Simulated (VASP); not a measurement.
Write the native input for VASP 6.6.1 that does the following.

- Task: single point
- Functional: PBE
- Potentials or basis: VASP PAW PBE potentials, release 64 (Hg, Se, Cl)
- Cutoff: 520 eV
- k mesh: 3 × 3 × 3
- Occupations: fermi-dirac, width 0.1 eV
- Spin: no spin polarisation
- Dipole correction: no
- Further INCAR settings: ALGO = Normal; EDIFF = 1e-06; NBANDS = 46

The structure of Hg2SeCl6 (a cell with a defect) lies in POSCAR:

```
Hg2SeCl6
1.0
   -0.0882640000      4.9734160000      4.8741270000
    4.8683350000     -0.0699970000      4.8558590000
    4.9694210000      5.0562350000     -0.1710830000
Hg Se Cl
2 1 6
Direct
    0.2518067538      0.2567574364      0.2363473043
    0.7354016275      0.7559124824      0.7504214866
    1.0002970848      0.9954165014      0.0010299447
    0.7536241131      0.2434063519      0.2557914124
    0.2469661356      0.7450611663      0.2414224647
    0.2415370846      0.7521781086      0.7635841312
    0.7546680420      0.2329857669      0.7728699694
    0.2555059128      0.2474965247      0.7627437845
    0.7488353523      0.7698306665      0.2385846612
```

One way to write it, as run:

INCAR

```
PREC = Accurate ; ENCUT = 520
EDIFF = 1E-6 ; ISMEAR = -1
SIGMA = 0.1 ; LREAL = False
LASPH = True ; NELM = 100
ALGO = Normal ; ISIF = 2
LWAVE = False ; LCHARG = False
GGA = PE ; NBANDS = 46
```

KPOINTS

```
Automatic mesh
0
Gamma
  3 3 3
```

Potentials or basis: VASP PAW PBE potentials, release 64 (Hg, Se, Cl).

The run is started by

```sh
$ cat potpaw_PBE.64/Hg/POTCAR potpaw_PBE.64/Se/POTCAR potpaw_PBE.64/Cl/POTCAR > POTCAR
$ mpirun -np 1 vasp_std > vasp.out
```

Results of the run:

```yaml
Pressure: -0.9 GPa
Largest_force: 0.514 eV/Å
Band_gap_on_the_k_mesh: zero (band 36 reaches 0.59 eV, above the bottom of band 37 at -0.33 eV)
```

Caveat: the k points lie up to 0.37 Å⁻¹ apart; spin-orbit coupling is left out, which moves the levels of the heavy elements.

Run time: 110 s on 1 thread of Intel(R) Xeon(R) 6975P-C (Granite Rapids), on a shared host, peak memory 0.47 GiB.
